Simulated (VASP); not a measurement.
# Mg8HO8 (a cell with a defect) in VASP: a series of runs

Mg8HO8 (a cell with a defect) is run at these levels: PBE; tasks: single point.

All numbers are computed with VASP 6.6.1; they aren't measurements. Logs are shortened: lines on timing, memory, paths and dates and some standing lists are left out, and cuts for length are marked.

## 1. The cell of the first run

The cell holds a defect, 17 atoms: a = 5.978 Å, b = 5.978 Å, c = 5.978 Å, α = 60.00°, β = 60.00°, γ = 60.00°.

## 2. Single point, PBE

File INCAR:

```
PREC     = Accurate       # precision mode
ENCUT    = 520            # plane-wave cutoff, eV
EDIFF    = 1E-6           # SCF threshold, eV
ISMEAR   = 0              # smearing method
SIGMA    = 0.05           # smearing width, eV
LREAL    = Auto         
LASPH    = T              # aspherical terms in the spheres
NELM     = 80             # most SCF steps
ALGO     = Normal         # electronic algorithm
ISIF     = 2              # what is computed and relaxed
LWAVE    = F              # write WAVECAR
LCHARG   = T              # write CHGCAR
GGA      = PE             # functional
LELF     = T              # ELF
LVHAR    = T            
NBANDS   = 46             # bands
NELECT   = 64.0
```

File KPOINTS:

```
Automatic mesh
0
Gamma
  2 2 2
```

File POSCAR:

```
Mg8HO8
1.0
    0.0000000000      4.2270000000      4.2270000000
    4.2270000000      0.0000000000      4.2270000000
    4.2270000000      4.2270000000      0.0000000000
Mg O H
8 8 1
Direct
    0.0218895719      0.0168738794     -0.0197762342
   -0.0031366698      0.0089203850      0.4967134380
    0.0005452113      0.5090523843     -0.0108564850
    0.0005936062      0.5089927431      0.5004468876
    0.4801991040      0.0169097246     -0.0199530388
    0.4803719444      0.0168809479      0.5217382928
    0.4988328079      0.5029411653     -0.0013231848
    0.4892960699      0.5090456779      0.5003987901
    0.2513937134      0.2532752006      0.2472203879
    0.2437090714      0.2682471241      0.7435628631
    0.2478557169      0.7595824868      0.2440536804
    0.2478387507      0.7595818817      0.7476904689
    0.7474159688      0.2533862612      0.2472609819
    0.7473754688      0.2532778004      0.7512360842
    0.7474859518      0.7572183195      0.2473482023
    0.7442025208      0.7595868617      0.7477049893
    0.6801417918     -0.0416541434      0.1799959763
```

Potentials or basis: VASP PAW PBE potentials, release 64 (Mg, O, H).

The run is started by

```
$ cat potpaw_PBE.64/Mg/POTCAR potpaw_PBE.64/O/POTCAR potpaw_PBE.64/H/POTCAR > POTCAR
$ mpirun -np 1 vasp_std > vasp.out
```

OUTCAR:

```text
PREC = Accurate
   ENCUT = 520
   EDIFF = 1E-6
   ISMEAR = 0
   LREAL = Auto
   LASPH = T
   NELM = 80
   ISIF = 2
   GGA = PE
   NELECT = 64.0

 ion  position               nearest neighbor table
   1  0.022  0.017  0.980-  17 1.89  10 2.00  11 2.07  12 2.07  14 2.13  13 2.13  15 2.26   5 2.74
                             6 2.74   4 2.91   3 2.91   7 2.97   2 2.99   2 2.99   7 3.02   3 3.07
   2  0.997  0.009  0.497-  14 2.11   9 2.11  13 2.11  12 2.12  16 2.12  11 2.12   3 2.97   8 2.97
                             4 2.97   6 2.99   1 2.99   1 2.99   6 2.99   5 2.99   5 2.99   4 3.01
   3  0.001  0.509  0.989-  10 2.06  16 2.10  12 2.10  15 2.14  13 2.15   9 2.15   5 2.91   1 2.91
                             4 2.92   8 2.92   2 2.97   7 2.99   7 2.99   2 3.01   8 3.06   4 3.06
   4  0.001  0.509  0.500-  10 2.06  11 2.10  16 2.10  15 2.14  14 2.15   9 2.15   6 2.91   1 2.91
                             3 2.92   8 2.92   2 2.97   7 2.99   7 2.99   2 3.01   8 3.06   3 3.06
   5  0.480  0.017  0.980-  17 1.89  10 2.00  16 2.07  11 2.07   9 2.13  14 2.13  15 2.26   6 2.74
                             1 2.74   8 2.91   3 2.91   7 2.97   2 2.99   2 2.99   7 3.02   3 3.08
   6  0.480  0.017  0.522-  17 1.89  10 2.00  16 2.07  12 2.07   9 2.13  13 2.13  15 2.26   5 2.74
                             1 2.74   4 2.91   8 2.91   7 2.97   2 2.99   2 2.99   7 3.02   8 3.07
   7  0.499  0.503  0.999-  14 2.10   9 2.10  13 2.10  12 2.12  16 2.12  11 2.12   5 2.97   1 2.97
                             6 2.97   8 2.99   4 2.99   3 2.99   3 2.99   4 2.99   8 2.99   6 3.02
   8  0.489  0.509  0.500-  10 2.06  11 2.10  12 2.10  15 2.14  13 2.15  14 2.15   5 2.91   6 2.91
                             4 2.92   3 2.92   2 2.97   7 2.99   7 2.99   2 3.01   3 3.06   4 3.06
   9  0.251  0.253  0.247-   7 2.10   2 2.11   6 2.13   5 2.13   3 2.15   4 2.15
  10  0.244  0.268  0.744-   5 2.00   6 2.00   1 2.00   4 2.06   8 2.06   3 2.06
  11  0.248  0.760  0.244-   5 2.07   1 2.07   8 2.10   4 2.10   2 2.12   7 2.12
  12  0.248  0.760  0.748-   1 2.07   6 2.07   3 2.10   8 2.10   2 2.12   7 2.12
  13  0.747  0.253  0.247-   7 2.10   2 2.11   1 2.13   6 2.13   3 2.15   8 2.15
  14  0.747  0.253  0.751-   7 2.10   2 2.11   1 2.13   5 2.13   8 2.15   4 2.15
  15  0.747  0.757  0.247-  17 0.98   4 2.14   8 2.14   3 2.14   6 2.26   1 2.26   5 2.26
  16  0.744  0.760  0.748-   5 2.07   6 2.07   3 2.10   4 2.10   2 2.12   7 2.12
  17  0.680  0.958  0.180-  15 0.98   5 1.89   6 1.89   1 1.89

  LATTYP: Found a face centered cubic cell.
 ALAT       =     8.4540000000

  Lattice vectors:

 A1 = (   0.0000000000,   4.2270000000,   4.2270000000)
 A2 = (   4.2270000000,   0.0000000000,   4.2270000000)
 A3 = (   4.2270000000,   4.2270000000,   0.0000000000)

Analysis of symmetry for initial positions (statically):
=====================================================================
 Subroutine PRICEL returns:
 Original cell was already a primitive cell.

 Routine SETGRP: Setting up the symmetry group for a
 face centered cubic supercell.

 Subroutine GETGRP returns: Found  1 space group operations
 (whereof  1 operations were pure point group operations)
 out of a pool of 48 trial point group operations.

The static configuration has the point symmetry C_1 .

Analysis of symmetry for dynamics (positions and initial velocities):
=====================================================================
 Subroutine PRICEL returns:
 Original cell was already a primitive cell.

 Routine SETGRP: Setting up the symmetry group for a
 face centered cubic supercell.

 Subroutine GETGRP returns: Found  1 space group operations
 (whereof  1 operations were pure point group operations)
 out of a pool of 48 trial point group operations.

The dynamic configuration has the point symmetry C_1 .

 Subroutine INISYM returns: Found  1 space group operations
 (whereof  1 operations are pure point group operations),
 and found     1 'primitive' translations

----------------------------------------------------------------------------------------

                                     Primitive cell

  volume of cell :     151.0521

  direct lattice vectors                    reciprocal lattice vectors
     0.000000000  4.227000000  4.227000000    -0.118287201  0.118287201  0.118287201
     4.227000000  0.000000000  4.227000000     0.118287201 -0.118287201  0.118287201
     4.227000000  4.227000000  0.000000000     0.118287201  0.118287201 -0.118287201

  length of vectors
     5.977880728  5.977880728  5.977880728     0.204879443  0.204879443  0.204879443

  position of ions in fractional coordinates (direct lattice)
     0.021889572  0.016873879  0.980223766
     0.996863330  0.008920385  0.496713438
     0.000545211  0.509052384  0.989143515
     0.000593606  0.508992743  0.500446888
     0.480199104  0.016909725  0.980046961
     0.480371944  0.016880948  0.521738293
[... 9 lines left out ...]
     0.744202521  0.759586862  0.747704989
     0.680141792  0.958345857  0.179995976

  ion indices of the primitive-cell ions
   primitive index   ion index
                 1           1
                 2           2
                 3           3
                 4           4
                 5           5
                 6           6
[... 9 lines left out ...]
                16          16
                17          17

----------------------------------------------------------------------------------------

 KPOINTS: Automatic mesh

Automatic generation of k-mesh.
 Grid dimensions read from file:
 generate k-points for:    2    2    2

 Generating k-lattice:

  Cartesian coordinates                     Fractional coordinates (reciprocal lattice)
    -0.059143601  0.059143601  0.059143601     0.500000000  0.000000000  0.000000000
     0.059143601 -0.059143601  0.059143601     0.000000000  0.500000000  0.000000000
     0.059143601  0.059143601 -0.059143601     0.000000000  0.000000000  0.500000000

  Length of vectors
     0.102439721  0.102439721  0.102439721

  Shift w.r.t. Gamma in fractional coordinates (k-lattice)
     0.000000000  0.000000000  0.000000000

 Subroutine IBZKPT returns following result:
 ===========================================

 Found      8 irreducible k-points:

 Following reciprocal coordinates:
            Coordinates               Weight
  0.000000  0.000000  0.000000      1.000000
  0.500000  0.000000  0.000000      1.000000
  0.000000  0.500000  0.000000      1.000000
  0.000000  0.000000  0.500000      1.000000
  0.500000  0.500000  0.500000      1.000000
  0.500000  0.500000  0.000000      1.000000
  0.000000  0.500000  0.500000      1.000000
  0.500000  0.000000  0.500000      1.000000
   k-points           NKPTS =      8   k-points in BZ     NKDIM =      8   number of bands    NBANDS=     46
   number of dos      NEDOS =    301   number of ions     NIONS =     17
   total plane-waves  NPLWV = 110592
   dimension x,y,z NGX =    48 NGY =   48 NGZ =   48
   dimension x,y,z NGXF=    96 NGYF=   96 NGZF=   96
   ions per type =               8   8   1
   NGX,Y,Z   is equivalent  to a cutoff of  13.35, 13.35, 13.35 a.u.
   NGXF,Y,Z  is equivalent  to a cutoff of  26.70, 26.70, 26.70 a.u.
 SYSTEM =  unknown system
   PREC   = accura    normal or accurate (medium, high low for compatibility)
   ISTART =      0    job   : 0-new  1-cont  2-samecut
   ICHARG =      2    charge: 1-file 2-atom 10-const
   ISPIN  =      1    spin polarized calculation?
   LNONCOLLINEAR =      F non collinear calculations
   LSORBIT =      F    spin-orbit coupling
   LASPH  =      T    aspherical Exc in radial PAW
   ENCUT  =  520.0 eV  38.22 Ry    6.18 a.u.  11.11 11.11 11.11*2*pi/ulx,y,z
   NELM   =     80;   NELMIN=  2; NELMDL= -5     # of ELM steps
   EDIFF  = 0.1E-05   stopping-criterion for ELM
   LREAL  =      T    real-space projection
   EDIFFG = 0.1E-04   stopping-criterion for IOM
   NSW    =      0    number of steps for IOM
   IBRION =     -1    ionic relax: 0-MD 1-quasi-New 2-CG
   NFREE  =      0    steps in history (QN), initial steepest desc. (CG)
   ISIF   =      2    stress and relaxation
   ISYM   =      2    0-nonsym 1-usesym 2-fastsym
   POTIM  = 0.5000    time-step for ionic-motion
   TEBEG  =    0.0;   TEEND  =   0.0 temperature during run
   PSTRESS=    0.0 pullay stress
   NELECT =      64.0000    total number of electrons
   NUPDOWN=      -1.0000    fix difference up-down
   EMIN   =  10.00;   EMAX   =-10.00  energy-range for DOS
   EFERMI =   0.00;   METHOD = LEGACY
   ISMEAR =     0;   SIGMA  =   0.05  broadening in eV -4-tet -1-fermi 0-gaus
   EFERMI_NEDOS =   21; number of points for ismear=-14 and -15
   IALGO  =     38    algorithm
   IMIX   =      4    mixing-type and parameters
     AMIX     =   0.40;   BMIX     =  1.00
     AMIX_MAG =   1.60;   BMIX_MAG =  1.00
  volume/ion in A,a.u.               =       8.89        59.96
  Fermi-wavevector in a.u.,A,eV,Ry     =   1.229587  2.323582 20.570431  1.511884
  Thomas-Fermi vector in A             =   2.364468
   LORBIT       =      0    0 simple, 1 ext, 2 COOP (PROOUT), +10 PAW based schemes
   GGA     = PE    functional components
   LHFCALC =     F    Hartree Fock is set to
   AEXX    =    0.0000 exact exchange contribution
   IVDW    =     0    specifies the selected vdW correction
   LEPSILON=     F    determine dielectric tensor
   LRPA    =     F    only Hartree local field effects (RPA)
 non-spin polarized calculation
 Gauss-broadening in eV      SIGMA  =   0.05
  energy-cutoff  :      520.00
  volume of cell :      151.05
 maximum number of plane-waves:      4092
 NGX is ok and might be reduce to    48

 number of electron      64.0000000 magnetization

 Free energy of the ion-electron system (eV)
  ---------------------------------------------------
  ext. energy  EPLUGINS =         0.00000000
  ---------------------------------------------------
  free energy    TOTEN  =      -102.13570535 eV

  energy without entropy =     -102.13570535  energy(sigma->0) =     -102.13570535

 E-fermi :   3.5482     XC(G=0): -11.0012

 val. band max:        3.2455224433   @ k =   0.0000   0.0000   0.0000
 cond. band min:       7.3802259499   @ k =   0.0000   0.0000   0.0000
 fundamental gap:      4.1347035066
 Fermi energy:         3.5482095617

 k-point     1 :       0.0000    0.0000    0.0000
  band No.  band energies     occupation
      1     -16.6595      2.00000
      2     -13.7693      2.00000
      3     -12.8827      2.00000
      4     -12.5142      2.00000
      5     -12.5062      2.00000
      6     -12.5053      2.00000
[... 36 lines left out ...]
     43      13.2864      0.00000
     44      14.8047      0.00000

 k-point     2 :       0.5000    0.0000    0.0000
  band No.  band energies     occupation
      1     -16.6389      2.00000
      2     -13.5578      2.00000
      3     -12.9485      2.00000
      4     -12.7902      2.00000
      5     -12.4153      2.00000
      6     -12.4125      2.00000
[... 274 lines left out ...]
 k-point     8 :       0.5000    0.0000    0.5000
  band No.  band energies     occupation
      1     -16.6321      2.00000
      2     -13.4514      2.00000
      3     -13.0334      2.00000
      4     -12.5917      2.00000
      5     -12.5809      2.00000
      6     -12.5780      2.00000
[... 36 lines left out ...]
     43      14.6304      0.00000
     44      14.7220      0.00000
 [bands above 44 left out]

------------------------ aborting loop because EDIFF is reached ----------------------------------------

  FORCE on cell =-STRESS in cart. coord.  units (eV):
  Direction    XX          YY          ZZ          XY          YZ          ZX
  --------------------------------------------------------------------------------------
  -------------------------------------------------------------------------------------
  Total       -1.4343231     -1.4083507     -1.4334989      1.8787271      1.8782717     -1.8545548
  in kB      -15.2135594    -14.9380754    -15.2048170     19.9272585     19.9224276    -19.6708679
  external PRESSURE =     -15.1188173 kB  Pullay stress =       0.0000000 kB

 VOLUME and BASIS-vectors are now :
 -----------------------------------------------------------------------------
  energy-cutoff  :      520.00
  volume of cell :      151.05
      direct lattice vectors                 reciprocal lattice vectors
     0.000000000  4.227000000  4.227000000    -0.118287201  0.118287201  0.118287201
     4.227000000  0.000000000  4.227000000     0.118287201 -0.118287201  0.118287201
     4.227000000  4.227000000  0.000000000     0.118287201  0.118287201 -0.118287201

 POSITION                                       TOTAL-FORCE (eV/Angst)
 -----------------------------------------------------------------------------------
      4.21473      4.23593      0.16385        -0.009334      0.010141      0.023871
      2.13731      6.31335      4.25145        -0.007560      0.007183     -0.007240
      6.33287      4.18341      2.15407        -0.008633      0.000324      0.000240
      4.26690      2.11790      2.15402         0.002176      0.008206      0.002365
      4.21414      6.17246      2.10128        -0.008719     -0.023053     -0.009243
      2.27674      4.23592      2.10189         0.023673      0.010041     -0.009726
[... 9 lines left out ...]
      6.37132      6.30629      6.35652        -0.000408     -0.000490     -0.001315
      4.81177      3.63580      6.92589         0.081372     -0.076048      0.081260
 -----------------------------------------------------------------------------------
    total drift:                                0.004324     -0.009513      0.004723

  FREE ENERGIE OF THE ION-ELECTRON SYSTEM (eV)
  ---------------------------------------------------
  free  energy   TOTEN  =      -102.1357053467 eV

  energy  without entropy=     -102.1357053467  energy(sigma->0) =     -102.13570535
```

Wall time 1.9 min (1 thread of Intel Xeon 8481C, shared host); peak memory 0.33 GiB.

Results:

```
Free energy   : -102.1357 eV
Largest force : 0.141 eV/Å
```

Forces in eV/Å, atoms in the order of the input:
```
Mg  -0.009  0.010  0.024
Mg  -0.008  0.007 -0.007
Mg  -0.009  0.000  0.000
Mg   0.002  0.008  0.002
Mg  -0.009 -0.023 -0.009
Mg   0.024  0.010 -0.010
Mg   0.010 -0.008  0.009
Mg   0.001  0.000 -0.009
O   -0.001  0.002  0.005
O    0.002 -0.003  0.002
O   -0.002  0.000  0.000
O   -0.001  0.000 -0.001
O   -0.002 -0.004 -0.002
O    0.005  0.002 -0.002
O   -0.084  0.077 -0.084
O    0.000  0.000 -0.001
H    0.081 -0.076  0.081
```

Caveat: the k points lie up to 0.64 Å⁻¹ apart; the cell carries a net charge on a neutralising background, which shifts energy and pressure; the cell is charged against a uniform background, so pressure and absolute levels hang on convention.

## 3. Single point, PBE

File INCAR:

```
PREC = Accurate
ENCUT = 520
EDIFF = 1E-6
ISMEAR = 0
SIGMA = 0.05
LREAL = Auto
LASPH = True
NELM = 60
ALGO = Normal
ISIF = 2
LWAVE = False
LCHARG = False
GGA = PE
NELECT = 64.0
NBANDS = 46
```

File KPOINTS:

```
regular mesh
0
Gamma
  2 2 2
```

File POSCAR:

```
Mg8HO8
1.0
    0.0000000000      4.2270000000      4.2270000000
    4.2270000000      0.0000000000      4.2270000000
    4.2270000000      4.2270000000      0.0000000000
Mg O H
8 8 1
Direct
   -0.0088948832     -0.0007610783      0.0104626263
   -0.0089081642     -0.0007413724      0.4991428183
   -0.0031770817      0.5010926636      0.0010185137
   -0.0089186250      0.5105373327      0.4991555552
    0.4833660364     -0.0220265305      0.0193205065
    0.4911786350      0.0029600554      0.5029171687
    0.4833397987      0.5194272596      0.0194001822
    0.4833044923      0.5195443671      0.4776145344
    0.2462428449      0.2525324935      0.2487379067
    0.2463336810      0.2525631565      0.7524427093
    0.2319911457      0.7560966798      0.2558945988
    0.2463920670      0.7486075269      0.7524628392
    0.7403901141      0.2555870395      0.2519854387
    0.7408134926      0.2530440376      0.7530851122
    0.7404011184      0.7520637966      0.2519797947
    0.7404170491      0.7520560453      0.7555028190
    0.5394274488      0.3205787472     -0.1802487538
```

Potentials or basis: VASP PAW PBE potentials, release 64 (Mg, O, H).

The run is started by

```
$ cat potpaw_PBE.64/Mg/POTCAR potpaw_PBE.64/O/POTCAR potpaw_PBE.64/H/POTCAR > POTCAR
$ mpirun -np 1 vasp_std > vasp.out
```

Wall time 2.1 min (1 thread of Intel Xeon 8481C, shared host); peak memory 0.33 GiB.

The run converged. Its results:

```yaml
Free_energy: -102.1356 eV
Largest_force: 0.148 eV/Å
```

Forces in eV/Å, atoms in the order of the input:
```
Mg   0.004  0.000 -0.005
Mg   0.001 -0.004 -0.005
Mg   0.006 -0.006 -0.005
Mg   0.005 -0.004 -0.001
Mg  -0.008  0.008 -0.029
Mg  -0.002  0.002  0.002
Mg   0.028  0.007  0.008
Mg  -0.007 -0.027  0.008
O   -0.002  0.000  0.002
O   -0.001  0.001  0.000
O    0.006 -0.006 -0.006
O    0.001  0.000  0.001
O   -0.001  0.001  0.002
O   -0.086  0.084  0.087
O   -0.001  0.001  0.001
O   -0.001  0.001  0.001
H    0.059 -0.056 -0.061
```

Levels at points of the mesh, in eV from the Fermi level:
| k point | band 28 | band 29 | band 30 | band 31 | band 32 | band 33 | band 34 | band 35 | band 36 | band 37 |
| --- | --- | --- | --- | --- | --- | --- | --- | --- | --- | --- |
| (0.00, 0.00, 0.00) | -0.69 | -0.69 | -0.36 | -0.31 | -0.31 | 3.83 | 6.10 | 7.44 | 7.62 | 7.62 |
| (0.50, 0.00, 0.00) | -1.09 | -0.66 | -0.66 | -0.55 | -0.55 | 6.13 | 6.67 | 7.85 | 9.12 | 9.24 |
| (0.00, 0.50, 0.00) | -1.12 | -0.65 | -0.61 | -0.58 | -0.57 | 5.54 | 6.71 | 8.03 | 9.06 | 9.18 |
| (0.00, 0.00, 0.50) | -1.12 | -0.65 | -0.61 | -0.58 | -0.57 | 5.54 | 6.71 | 8.03 | 9.06 | 9.18 |
| (0.50, 0.50, 0.50) | -1.12 | -0.65 | -0.61 | -0.58 | -0.57 | 5.54 | 6.71 | 8.03 | 9.06 | 9.18 |
| (0.50, 0.50, 0.00) | -1.13 | -0.85 | -0.82 | -0.78 | -0.69 | 6.43 | 7.55 | 8.30 | 8.86 | 9.04 |
| (0.00, 0.50, 0.50) | -1.13 | -0.85 | -0.82 | -0.78 | -0.69 | 6.43 | 7.55 | 8.30 | 8.86 | 9.04 |
| (0.50, 0.00, 0.50) | -1.13 | -0.85 | -0.82 | -0.78 | -0.69 | 6.44 | 7.55 | 8.30 | 8.86 | 9.04 |

Caveat: the k points lie up to 0.64 Å⁻¹ apart; the cell carries a net charge on a neutralising background, which shifts energy and pressure; the cell is charged against a uniform background, so pressure and absolute levels hang on convention.
